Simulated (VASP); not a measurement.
# Mg3ZrN3 (Pm-3m) in VASP: further runs

Runs on Mg3ZrN3. Level: PBE. Tasks: single point, relaxation of cell and atoms.

Program: VASP 6.6.1. These are calculated values, not measurements. Logs are shortened: lines on timing, memory, paths and dates and some standing lists are left out, and cuts for length are marked.

### Step 1. The cell of the first run

It takes space group Pm-3m (No. 221, cubic). Conventional cell: a = 4.977 Å, b = 4.977 Å, c = 4.977 Å, α = 90.00°, β = 90.00°, γ = 90.00°. Within 3.3 Å of Mg (site symmetry 4/mmm) lie 2 Zr at 2.49 Å and 4 N at 2.49 Å. Within 3.3 Å of Zr (site symmetry m-3m) lie 6 Mg at 2.49 Å. N (site symmetry 4/mmm) has 4 Mg at 2.49 Å within 3.3 Å.

The cell was generated, and may not be a known phase.

### Step 2. Single point, PBE

INCAR

```
PREC = Accurate
ENCUT = 600
EDIFF = 1E-6
ISMEAR = 0
SIGMA = 0.15
LREAL = False
LASPH = True
NELM = 120
ALGO = Normal
ISIF = 2
LWAVE = False
LCHARG = False
GGA = PE
NBANDS = 26
GGA_COMPAT = False
```

KPOINTS

```
regular mesh
0
Gamma
  3 3 3
```

POSCAR

```
Mg3ZrN3
1.0
    4.9768691208      0.0000000000      0.0000000000
    0.0000000000      4.9768691208      0.0000000000
    0.0000000000      0.0000000000      4.9768691208
Mg Zr N
3 1 3
Direct
    0.5000000000      0.5000000000      0.0000000000
    0.0000000000      0.5000000000      0.5000000000
    0.5000000000      0.0000000000      0.5000000000
    0.5000000000      0.5000000000      0.5000000000
    0.5000000000      0.0000000000      0.0000000000
    0.0000000000      0.5000000000      0.0000000000
    0.0000000000      0.0000000000      0.5000000000
```

Potentials or basis: VASP PAW PBE potentials, release 64 (Mg, Zr_sv, N).

Command:

```bash
$ cat potpaw_PBE.64/Mg/POTCAR potpaw_PBE.64/Zr_sv/POTCAR potpaw_PBE.64/N/POTCAR > POTCAR
$ mpirun -np 1 vasp_std > vasp.out
```

OUTCAR:

```text
PREC = Accurate
   ENCUT = 600
   EDIFF = 1E-6
   ISMEAR = 0
   LREAL = False
   LASPH = True
   NELM = 120
   ISIF = 2
   GGA = PE

 ion  position               nearest neighbor table
   1  0.500  0.500  0.000-   4 2.49   5 2.49   6 2.49   4 2.49   5 2.49   6 2.49   3 3.52   3 3.52
                             3 3.52   2 3.52   3 3.52   2 3.52   2 3.52   2 3.52
   2  0.000  0.500  0.500-   4 2.49   6 2.49   7 2.49   6 2.49   7 2.49   4 2.49   3 3.52   3 3.52
                             1 3.52   1 3.52   3 3.52   1 3.52   1 3.52   3 3.52
   3  0.500  0.000  0.500-   4 2.49   5 2.49   7 2.49   5 2.49   4 2.49   7 2.49   2 3.52   1 3.52
                             2 3.52   1 3.52   1 3.52   2 3.52   1 3.52   2 3.52
   4  0.500  0.500  0.500-   1 2.49   2 2.49   3 2.49   1 2.49   3 2.49   2 2.49
   5  0.500  0.000  0.000-   1 2.49   3 2.49   3 2.49   1 2.49
   6  0.000  0.500  0.000-   1 2.49   2 2.49   2 2.49   1 2.49
   7  0.000  0.000  0.500-   2 2.49   3 2.49   2 2.49   3 2.49

  LATTYP: Found a simple cubic cell.
 ALAT       =     4.9768691208

  Lattice vectors:

 A1 = (   4.9768691208,   0.0000000000,   0.0000000000)
 A2 = (   0.0000000000,   4.9768691208,   0.0000000000)
 A3 = (   0.0000000000,   0.0000000000,   4.9768691208)

Analysis of symmetry for initial positions (statically):
=====================================================================
 Subroutine PRICEL returns:
 Original cell was already a primitive cell.

 Routine SETGRP: Setting up the symmetry group for a
 simple cubic supercell.

 Subroutine GETGRP returns: Found 48 space group operations
 (whereof 48 operations were pure point group operations)
 out of a pool of 48 trial point group operations.

The static configuration has the point symmetry O_h .

Analysis of symmetry for dynamics (positions and initial velocities):
=====================================================================
 Subroutine PRICEL returns:
 Original cell was already a primitive cell.

 Routine SETGRP: Setting up the symmetry group for a
 simple cubic supercell.

 Subroutine GETGRP returns: Found 48 space group operations
 (whereof 48 operations were pure point group operations)
 out of a pool of 48 trial point group operations.

The dynamic configuration has the point symmetry O_h .

 Subroutine INISYM returns: Found 48 space group operations
 (whereof 48 operations are pure point group operations),
 and found     1 'primitive' translations

----------------------------------------------------------------------------------------

                                     Primitive cell

  volume of cell :     123.2732

  direct lattice vectors                    reciprocal lattice vectors
     4.976869121  0.000000000  0.000000000     0.200929535  0.000000000  0.000000000
     0.000000000  4.976869121  0.000000000     0.000000000  0.200929535  0.000000000
     0.000000000  0.000000000  4.976869121     0.000000000  0.000000000  0.200929535

  length of vectors
     4.976869121  4.976869121  4.976869121     0.200929535  0.200929535  0.200929535

  position of ions in fractional coordinates (direct lattice)
     0.500000000  0.500000000  0.000000000
     0.000000000  0.500000000  0.500000000
     0.500000000  0.000000000  0.500000000
     0.500000000  0.500000000  0.500000000
     0.500000000  0.000000000  0.000000000
     0.000000000  0.500000000  0.000000000
     0.000000000  0.000000000  0.500000000

  ion indices of the primitive-cell ions
   primitive index   ion index
                 1           1
                 2           2
                 3           3
                 4           4
                 5           5
                 6           6
                 7           7

----------------------------------------------------------------------------------------

 KPOINTS: regular mesh

Automatic generation of k-mesh.
 Grid dimensions read from file:
 generate k-points for:    3    3    3

 Generating k-lattice:

  Cartesian coordinates                     Fractional coordinates (reciprocal lattice)
     0.066976512  0.000000000  0.000000000     0.333333333  0.000000000  0.000000000
     0.000000000  0.066976512  0.000000000     0.000000000  0.333333333  0.000000000
     0.000000000  0.000000000  0.066976512     0.000000000  0.000000000  0.333333333

  Length of vectors
     0.066976512  0.066976512  0.066976512

  Shift w.r.t. Gamma in fractional coordinates (k-lattice)
     0.000000000  0.000000000  0.000000000

 Subroutine IBZKPT returns following result:
 ===========================================

 Found      4 irreducible k-points:

 Following reciprocal coordinates:
            Coordinates               Weight
  0.000000  0.000000  0.000000      1.000000
  0.333333  0.000000  0.000000      6.000000
  0.333333  0.333333  0.000000     12.000000
  0.333333  0.333333  0.333333      8.000000
[... 80 lines left out ...]
      5     -10.2923      2.00000
      6      -9.5351      2.00000
      7      -9.5351      2.00000
      8      -0.1731      2.00000
      9      -0.1731      2.00000
     10      -0.1731      2.00000
     11       0.2002      2.00000
     12       1.0406      2.00000
     13       1.0406      2.00000
     14       1.0406      2.00000
     15       1.3392      2.00000
     16       1.3392      2.00000
     17       2.4753      0.83519
     18       2.4753      0.83519
     19       2.4753      0.83519
     20       2.6675      0.04339
     21       2.6675      0.04339
     22       2.6675      0.04337
     23       7.6246      0.00000
     24       7.6246      0.00000
     25       7.6246      0.00000
     26       9.9831      0.00000

 k-point     2 :       0.3333    0.0000    0.0000
  band No.  band energies     occupation
      1     -46.3687      2.00000
      2     -24.6286      2.00000
      3     -24.6133      2.00000
      4     -24.6133      2.00000
      5     -10.1073      2.00000
      6      -9.6971      2.00000
      7      -9.5085      2.00000
      8      -1.2336      2.00000
      9      -0.1168      2.00000
     10      -0.1168      2.00000
     11      -0.0674      2.00000
     12       0.6218      2.00000
     13       0.6218      2.00000
     14       1.5643      2.00000
     15       1.8860      2.00000
     16       2.3331      1.74273
     17       2.3331      1.74273
     18       2.6802      0.03238
     19       2.7084      0.01613
     20       2.7873      0.00163
     21       3.6020      0.00000
     22       3.6020      0.00000
     23       5.2098      0.00000
     24       6.9292      0.00000
     25       6.9292      0.00000
     26      10.1298      0.00000

 k-point     3 :       0.3333    0.3333    0.0000
  band No.  band energies     occupation
      1     -46.3677      2.00000
      2     -24.6286      2.00000
      3     -24.6285      2.00000
      4     -24.6134      2.00000
      5      -9.9630      2.00000
      6      -9.6960      2.00000
      7      -9.6041      2.00000
      8      -1.6399      2.00000
      9      -0.2482      2.00000
     10      -0.0040      2.00000
     11       0.0100      2.00000
     12       0.2828      2.00000
     13       1.1206      2.00000
     14       1.1211      2.00000
     15       2.0979      1.99919
     16       2.2987      1.85475
     17       2.5940      0.18441
     18       2.6567      0.05501
     19       3.0369      0.00000
     20       3.4976      0.00000
     21       3.6733      0.00000
     22       3.7071      0.00000
     23       5.3273      0.00000
     24       5.9252      0.00000
     25       6.3307      0.00000
     26      10.1568      0.00000

 k-point     4 :       0.3333    0.3333    0.3333
  band No.  band energies     occupation
      1     -46.3668      2.00000
      2     -24.6286      2.00000
      3     -24.6286      2.00000
      4     -24.6286      2.00000
      5      -9.8636      2.00000
      6      -9.6769      2.00000
      7      -9.6769      2.00000
      8      -1.3965      2.00000
      9      -0.7774      2.00000
     10      -0.7774      2.00000
     11       0.7450      2.00000
     12       0.9244      2.00000
     13       0.9244      2.00000
     14       1.5287      2.00000
     15       2.1866      1.98805
     16       2.3430      1.70113
     17       2.3431      1.70107
     18       2.5949      0.18177
     19       2.5949      0.18177
     20       3.2580      0.00000
     21       3.4335      0.00000
     22       3.4335      0.00000
     23       5.5720      0.00000
     24       6.5905      0.00000
     25       6.5905      0.00000
     26      11.0076      0.00000

------------------------ aborting loop because EDIFF is reached ----------------------------------------

  FORCE on cell =-STRESS in cart. coord.  units (eV):
  Direction    XX          YY          ZZ          XY          YZ          ZX
  --------------------------------------------------------------------------------------
  -------------------------------------------------------------------------------------
  Total        0.0810388      0.0810388      0.0810388      0.0000000      0.0000000     -0.0000000
  in kB        1.0532589      1.0532589      1.0532589      0.0000000      0.0000000     -0.0000000
  external PRESSURE =       1.0532589 kB  Pullay stress =       0.0000000 kB

 VOLUME and BASIS-vectors are now :
 -----------------------------------------------------------------------------
  energy-cutoff  :      600.00
  volume of cell :      123.27
      direct lattice vectors                 reciprocal lattice vectors
     4.976869121  0.000000000  0.000000000     0.200929535  0.000000000  0.000000000
     0.000000000  4.976869121  0.000000000     0.000000000  0.200929535  0.000000000
     0.000000000  0.000000000  4.976869121     0.000000000  0.000000000  0.200929535

 POSITION                                       TOTAL-FORCE (eV/Angst)
 -----------------------------------------------------------------------------------
      2.48843      2.48843      0.00000         0.000000      0.000000      0.000000
      0.00000      2.48843      2.48843         0.000000      0.000000      0.000000
      2.48843      0.00000      2.48843         0.000000      0.000000      0.000000
      2.48843      2.48843      2.48843         0.000000      0.000000      0.000000
      2.48843      0.00000      0.00000         0.000000      0.000000      0.000000
      0.00000      2.48843      0.00000         0.000000      0.000000      0.000000
      0.00000      0.00000      2.48843         0.000000      0.000000      0.000000
 -----------------------------------------------------------------------------------
    total drift:                                0.000000      0.000000     -0.000000

  FREE ENERGIE OF THE ION-ELECTRON SYSTEM (eV)
  ---------------------------------------------------
  free  energy   TOTEN  =       -23.0019117625 eV

  energy  without entropy=      -22.8830298048  energy(sigma->0) =      -22.94247078
```

It took 52 s on 1 thread of Intel Xeon 8481C, shared host; peak memory 0.24 GiB.

Results:

| Quantity | Value |
| --- | --- |
| Free energy | -23.0019 eV |
| Pressure | 0.1 GPa |
| Band gap on the k mesh | zero (an odd number of electrons rules out a gap without spin polarisation) |

Caveat: the k points lie up to 0.42 Å⁻¹ apart, too coarse for converged energies and pressures of a metal; an odd number of electrons without spin polarisation forces a metal; a magnetic or distorted state may lie lower.

### Step 3. Single point, PBE

This run uses another cell than the first one, of 12.78 Å³/atom.

INCAR

```
SYSTEM = Mg3ZrN3
PREC     = Accurate       ! precision mode
ENCUT    = 600            ! plane-wave cutoff, eV
EDIFF    = 1E-6           ! SCF threshold, eV
ISMEAR   = 0              ! smearing method
SIGMA    = 0.15           ! smearing width, eV
LREAL    = .FALSE.        ! projectors in reciprocal space
LASPH    = .TRUE.         ! aspherical terms in the spheres
NELM     = 120            ! most SCF steps
ALGO     = Normal         ! electronic algorithm
ISIF     = 2              ! what is computed and relaxed
LWAVE    = .FALSE.        ! write WAVECAR
LCHARG   = .FALSE.        ! write CHGCAR
GGA      = PE             ! functional
NBANDS   = 26             ! bands
GGA_COMPAT= .FALSE.
```

KPOINTS

```
Automatic mesh
0
G
  3 3 3
  0 0 0
```

POSCAR

```
Mg3ZrN3
1.0
    4.4724061365      0.0000000000      0.0000000000
    0.0000000000      4.4724061365      0.0000000000
    0.0000000000      0.0000000000      4.4724061365
Mg Zr N
3 1 3
Direct
    0.0000000000      0.5000000000      0.5000000000
    0.5000000000      0.0000000000      0.5000000000
    0.5000000000      0.5000000000      0.0000000000
    0.0000000000      0.0000000000      0.0000000000
    0.5000000000      0.0000000000      0.0000000000
    0.0000000000      0.5000000000      0.0000000000
    0.0000000000      0.0000000000      0.5000000000
```

Potentials or basis: VASP PAW PBE potentials, release 64 (Mg, Zr_sv, N).

Command:

```bash
$ cat potpaw_PBE.64/Mg/POTCAR potpaw_PBE.64/Zr_sv/POTCAR potpaw_PBE.64/N/POTCAR > POTCAR
$ mpirun -np 1 vasp_std > vasp.out
```

It took 20 s on 1 thread of Intel Xeon 8481C, shared host; peak memory 0.2 GiB.

The run converged. Its results:

```
Free energy            : -44.5871 eV
Pressure               : -0.9 GPa
Band gap on the k mesh : zero (an odd number of electrons rules out a gap without spin polarisation)
```

Levels at points of the mesh, in eV from the Fermi level:
| k point | band 15 | band 16 | band 17 | band 18 | band 19 | band 20 |
| --- | --- | --- | --- | --- | --- | --- |
| (0.00, 0.00, 0.00) | -0.94 | -0.94 | -0.94 | 0.66 | 0.66 | 0.66 |

Caveat: the k points lie up to 0.47 Å⁻¹ apart, too coarse for converged energies and pressures of a metal; an odd number of electrons without spin polarisation forces a metal; a magnetic or distorted state may lie lower.

### Step 4. Single point, PBE

This run uses another cell than the first one, of 12.71 Å³/atom.

INCAR

```
SYSTEM = Mg3ZrN3
  ALGO = Normal
  EDIFF = 1E-6
  ENCUT = 600
  GGA = PE
  GGA_COMPAT = .FALSE.
  ISIF = 2
  ISMEAR = 0
  LASPH = .TRUE.
  LCHARG = .FALSE.
  LREAL = .FALSE.
  LWAVE = .FALSE.
  NBANDS = 26
  NELM = 120
  PREC = Accurate
  SIGMA = 0.2
```

KPOINTS

```
k-points
0
G
  6 6 6
  0 0 0
```

POSCAR

```
Mg3ZrN3
1.0
    4.4644391664      0.0000000000      0.0000000000
    0.0000000000      4.4644391664      0.0000000000
    0.0000000000      0.0000000000      4.4644391664
Mg Zr N
3 1 3
Direct
    0.0000000000      0.5000000000      0.0000000000
    0.0000000000      0.0000000000      0.5000000000
    0.5000000000      0.0000000000      0.0000000000
    0.5000000000      0.5000000000      0.5000000000
    0.5000000000      0.0000000000      0.5000000000
    0.5000000000      0.5000000000      0.0000000000
    0.0000000000      0.5000000000      0.5000000000
```

Command:

```bash
$ cat potpaw_PBE.64/Mg/POTCAR potpaw_PBE.64/Zr_sv/POTCAR potpaw_PBE.64/N/POTCAR > POTCAR
$ mpirun -np 1 vasp_std > vasp.out
```

It took 70 s on 1 thread of Intel Xeon 8481C, shared host; peak memory 0.23 GiB.

The run converged. Its results:

```
Free energy            : -44.6981 eV
Pressure               : -0.4 GPa
Band gap on the k mesh : zero (an odd number of electrons rules out a gap without spin polarisation)
```

Levels at points of the mesh, in eV from the Fermi level:
```tsv
k point	band 15	band 16	band 17	band 18	band 19	band 20
(0.00, 0.00, 0.00)	-0.84	-0.84	-0.84	0.83	0.83	0.83
(0.50, 0.00, 0.00)	-1.06	-1.06	0.89	1.04	2.35	3.39
(0.50, 0.50, 0.00)	-1.68	-1.26	0.26	3.05	3.54	3.54
(0.50, 0.50, 0.50)	-1.25	-1.25	-1.25	4.40	4.40	4.40
```

Caveat: an odd number of electrons without spin polarisation forces a metal; a magnetic or distorted state may lie lower.

### Step 5. Relaxation of cell and atoms, PBE

This run uses another cell than the first one, of 15.66 Å³/atom.

INCAR

```
SYSTEM = Mg3ZrN3
PREC = Accurate
ENCUT = 600
EDIFF = 1E-7
ISMEAR = 0
SIGMA = 0.15
LREAL = .False.
LASPH = .True.
NELM = 120
ALGO = Normal
ISIF = 3
LWAVE = .False.
LCHARG = .False.
GGA = PE
IBRION = 2
NSW = 36
EDIFFG = -0.08
GGA_COMPAT = .False.
NELMIN = 4
```

KPOINTS

```
regular mesh
0
Gamma
  3 3 3
  0 0 0
```

POSCAR

```
Mg3ZrN3
1.0
    4.7859884700      0.0000000000      0.0000000000
    0.0000000000      4.7859884700      0.0000000000
    0.0000000000      0.0000000000      4.7859884700
Mg Zr N
3 1 3
Direct
    0.0000000000      0.5000000000      0.5000000000
    0.5000000000      0.0000000000      0.5000000000
    0.5000000000      0.5000000000      0.0000000000
    0.0000000000      0.0000000000      0.0000000000
    0.5000000000      0.0000000000      0.0000000000
    0.0000000000      0.5000000000      0.0000000000
    0.0000000000      0.0000000000      0.5000000000
```

Command:

```bash
$ cat potpaw_PBE.64/Mg/POTCAR potpaw_PBE.64/Zr_sv/POTCAR potpaw_PBE.64/N/POTCAR > POTCAR
$ mpirun -np 1 vasp_std > vasp.out
```

Run time: 54 s. Hardware: 1 thread of Intel Xeon 8481C, shared host; peak memory 0.25 GiB.

The run converged. Its results:

```
Free energy                           : -44.6094 eV
Relaxed volume                        : 12.71 Å³/atom
Relaxed cell                          : a = 4.464 Å, b = 4.464 Å, c = 4.464 Å, α = 90.00°, β = 90.00°, γ = 90.00°
Space group after relaxing (to 0.1 Å) : Pm-3m (No. 221)
Energy gained by relaxing             : 224.4 meV/atom
Ionic steps                           : 3
Pressure after relaxing               : -0.1 GPa
Band gap on the k mesh                : zero (an odd number of electrons rules out a gap without spin polarisation)
```

The path:
```
step  energy change (eV)  largest force (eV/Å)  pressure (GPa)  volume (Å³)
   1              0.0000                0.0000          -20.22       109.63
   2             -1.2025                0.0000           16.50        81.16
   3             -1.5706                0.0000           -0.10        88.95
```

Final structure:
```
CELL_PARAMETERS angstrom
4.46395 0.00000 0.00000
0.00000 4.46395 0.00000
0.00000 0.00000 4.46395
ATOMIC_POSITIONS crystal
Mg 0.00000 0.50000 0.50000
Mg 0.50000 0.00000 0.50000
Mg 0.50000 0.50000 0.00000
Zr 0.00000 0.00000 0.00000
N 0.50000 0.00000 0.00000
N 0.00000 0.50000 0.00000
N 0.00000 0.00000 0.50000
```

Levels at points of the mesh, in eV from the Fermi level:
| k point | band 13 | band 14 | band 15 | band 16 | band 17 | band 18 | band 19 | band 20 |
| --- | --- | --- | --- | --- | --- | --- | --- | --- |
| (0.00, 0.00, 0.00) | -2.41 | -2.11 | -0.94 | -0.94 | -0.94 | 0.66 | 0.66 | 0.66 |

Caveat: the k points lie up to 0.47 Å⁻¹ apart in the final cell, too coarse for converged energies and pressures of a metal; the volume moved by over 15 % at a fixed basis, so the end points are rough; an odd number of electrons without spin polarisation forces a metal; a magnetic or distorted state may lie lower.

### Step 6. The runs side by side

```tsv
task	cell	k mesh	smearing	gap on the mesh (eV)	pressure (GPa)
single point	a = 4.977 Å, 7 atoms, atomic positions A	3 × 3 × 3	gaussian 0.15 eV	none	0.1
single point	a = 4.472 Å, 7 atoms, atomic positions B	3 × 3 × 3	gaussian 0.15 eV	none	-0.9
single point	a = 4.464 Å, 7 atoms, atomic positions B	6 × 6 × 6	gaussian 0.2 eV	none	-0.4
relaxation of cell and atoms	relaxed from a = 4.786 Å, 7 atoms, atomic positions B	3 × 3 × 3	gaussian 0.15 eV	none	-0.1
```

Alike in all rows: level PBE; potentials or basis VASP PAW PBE potentials, release 64 (Mg, Zr_sv, N); no spin polarisation; cutoff (eV) 600.

Caveats: some runs use coarse meshes; an odd number of electrons without spin polarisation forces a metal; a magnetic or distorted state may lie lower; the volume moved by over 15 % at a fixed basis, so the end points are rough (at least some runs).

Absolute energies hang on the potentials; compare differences alone.
